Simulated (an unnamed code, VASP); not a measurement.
# Two plane-wave programs on In4Ga4As7

```
In Ga As
1.0
     0.00000    8.28823    0.00000
    -8.28823    0.00000    0.00000
     4.14412   -4.14412    5.90400
In Ga As
4 4 7
Direct
  0.24642 0.25677 0.51353
  0.76711 0.25677 0.51353
  0.28587 0.73344 0.46688
  0.68101 0.73344 0.46688
  0.75829 0.74785 0.01658
  0.23677 0.77059 0.97354
  0.75829 0.26874 0.01658
  0.23677 0.20295 0.97354
  0.87871 0.64208 0.76960
  0.39089 0.12752 0.76960
  0.87871 0.12752 0.76960
  0.39089 0.64208 0.76960
  0.88319 0.63319 0.26639
  0.37727 0.12727 0.25455
  0.86465 0.11465 0.22930
```

Change from the starting cell: As vacancy after atom 12 has jumped, atoms relaxed.

Alike in both runs: functional PBEsol; k mesh 4 × 4 × 4; occupations gaussian, width 0.1 eV; no spin polarisation.

The unnamed code relaxed the structure, and its values are those at the end. VASP's run is a single point on that final structure, the one shown.

|  | VASP | unnamed code |
| --- | --- | --- |
| version | VASP 6.6.1 | unnamed code |
| potentials or method | VASP PAW PBE potentials, release 64 (In_d, Ga_d, As) | scalar-relativistic, plane waves, PAW |
| plane-wave cutoff (eV) | 400 | 420 |
| valence electrons in the cell | 139 | 209 |

```csv
,VASP,unnamed code,unnamed code less VASP
gap on the k mesh at the Fermi level (eV),none,none,-
rms of the force components (eV/Å),0.004,0.001,-0.0024
```

VASP's potentials were made for PBE, not for PBEsol. A gap of «none» marks a metal or a gap that the smearing closes. The functional is the same, so the differences come from potentials, cutoffs and numerics. VASP's potentials hold 139 valence electrons a cell and the unnamed code's 209, so a difference there can come from the potentials and not from the codes. The unnamed code's warnings: stress scf threshold loose.

How long it took:

|  | unnamed code | VASP |
| --- | --- | --- |
| wall time | 277 s | not given |
| run on | 4 threads | 1 core |
| processor | Arm Neoverse V1 | virtual AMD Turin |
| launch command | `dft run input.yaml --threads 4 --pin off --max-ram 9216MiB --backend cpu --events-out ev --progress --plain --runs-dir out` | `mpirun -np 1 vasp_std > vasp.out` |

Each run was timed once on a host shared with other jobs, which can slow it. The unnamed code's time covers its whole relaxation, of 8 steps. The unnamed code was a development build. These times show the scale of the cost.
